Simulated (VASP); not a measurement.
Input of a VASP 6.6.1 run:

File INCAR:

```
ALGO = Normal
EDIFF = 1E-6
ENCUT = 520
GGA = PE
GGA_COMPAT = False
ISIF = 2
ISMEAR = -1
LASPH = True
LCHARG = True
LELF = True
LREAL = Auto
LVHAR = True
LWAVE = False
NBANDS = 86
NELECT = 128.0
NELM = 120
PREC = Accurate
SIGMA = 0.01
```

Contents of KPOINTS:

```
k-points
0
Gamma
  1 1 1
```

Contents of POSCAR:

```
Mg16HO16
1.0
   -4.2543812300      4.2543812300      4.2543812300
    4.2543812300     -4.2543812300      4.2543812300
    4.2543812300      4.2543812300     -4.2543812300
Mg O H
16 16 1
Direct
    0.0020447157      0.0090312781      0.0090681812
    0.0039558044      0.2560909427      0.7545708357
    0.0168468682      0.4899690195      0.4900183804
    0.0039525137      0.7545328748      0.2561373655
    0.2584677866      0.0090136492      0.7526199057
    0.2536187854      0.2509924340      0.5026038769
    0.2535956328      0.5025593346      0.2510119433
    0.2584594423      0.7525799469      0.0090450286
    0.5003796992      0.0042008459      0.5026018790
    0.5055229853      0.2561102170      0.2561524088
    0.5003831074      0.5025689717      0.0042270542
    0.5055614163      0.7544680005      0.7545051387
    0.7519933751      0.0042182397      0.2510149990
    0.7519939627      0.2509925515      0.0042353985
    0.7393334847      0.4898250503      0.7674852872
    0.7392789527      0.7674744748      0.4898426792
    0.0020361363      0.0045274504      0.5037846597
    0.0044606957      0.2503800065      0.2504085653
    0.0020407198      0.5037551607      0.0045603577
    0.0042016686      0.7547435988      0.7547780338
    0.2523700726      0.0029582445      0.2514793438
    0.2523800623      0.2514467891      0.0029892714
    0.2539425692      0.5037267194      0.7525971056
    0.2539523239      0.7525685468      0.5037662081
    0.5008030275      0.0029003043      0.0029299208
    0.4997724428      0.2503364044      0.7550888899
    0.5133348146      0.5091748677      0.5092047193
    0.4997469397      0.7550405867      0.2503446312
    0.7531542960      0.0045434339      0.7526020417
    0.7585072483      0.2636389264      0.5091418429
    0.7585313411      0.5091286800      0.2637337698
    0.7531527681      0.7525577345      0.0045779865
    0.8705724287      0.6215407969      0.6214507721
```

Potentials or basis: VASP PAW PBE potentials, release 64 (Mg, O, H).

The run is started by

```sh
$ cat potpaw_PBE.64/Mg/POTCAR potpaw_PBE.64/O/POTCAR potpaw_PBE.64/H/POTCAR > POTCAR
$ mpirun -np 1 vasp_gam > vasp.out
```

(1) Estimate the largest force.

Results:

(1) 0.120 eV/Å.

Caveat: the k points lie up to 1.04 Å⁻¹ apart, too coarse for converged energies, forces and pressures; the cell carries a net charge on a neutralising background, which shifts energy and pressure.

Timing: the PBE single point behind this (33 atoms in its input) took 61 s on one MPI rank of Intel Xeon 8481C. The host was shared with other jobs.
